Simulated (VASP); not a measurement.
Input of a VASP 6.6.1 run:

Contents of INCAR:

```
SYSTEM = NaCl
PREC     = Accurate       ! precision mode
ENCUT    = 500            ! plane-wave cutoff, eV
EDIFF    = 1E-6           ! SCF threshold, eV
ISMEAR   = 0              ! smearing method
SIGMA    = 0.02           ! smearing width, eV
LREAL    = .FALSE.        ! projectors in reciprocal space
LASPH    = .TRUE.         ! aspherical terms in the spheres
NELM     = 120            ! most SCF steps
ALGO     = Normal         ! electronic algorithm
ISIF     = 2              ! what is computed and relaxed
LWAVE    = .FALSE.        ! write WAVECAR
LCHARG   = .FALSE.        ! write CHGCAR
GGA      = PS             ! functional
IVDW     = 12             ! dispersion correction
NBANDS   = 14             ! bands
GGA_COMPAT= .FALSE.
```

Contents of KPOINTS:

```
Automatic mesh
0
G
  8 8 8
  0 0 0
```

POSCAR

```
NaCl
1.0
    0.0000000000      2.4106486504      2.4106486504
    2.4106486504      0.0000000000      2.4106486504
    2.4106486504      2.4106486504      0.0000000000
Na Cl
1 1
Direct
    0.0000000000      0.0000000000      0.0000000000
    0.5000000000      0.5000000000      0.5000000000
```

Potentials or basis: VASP PAW PBE potentials, release 64 (Na_pv, Cl).

Run with:

```sh
$ cat potpaw_PBE.64/Na_pv/POTCAR potpaw_PBE.64/Cl/POTCAR > POTCAR
$ mpirun -np 1 vasp_std > vasp.out
```

(1) Predict the band gap on the k mesh.

(2) What does it give for the dispersion energy per atom?

(3) Estimate the pressure.

## Answers

(1) 6.82 eV (least direct gap 7.45 eV).

(2) -0.311 eV.

(3) 30.5 GPa.

Caveat: the cell stands under pressure; the PAW data sets were made with another functional, which shifts forces and pressure a little.

The PBEsol+D3(BJ) single point behind this (2 atoms in its input) needed 11 s (wall time) on one MPI rank of Intel Xeon 8481C. The host was shared, so the time is rough.
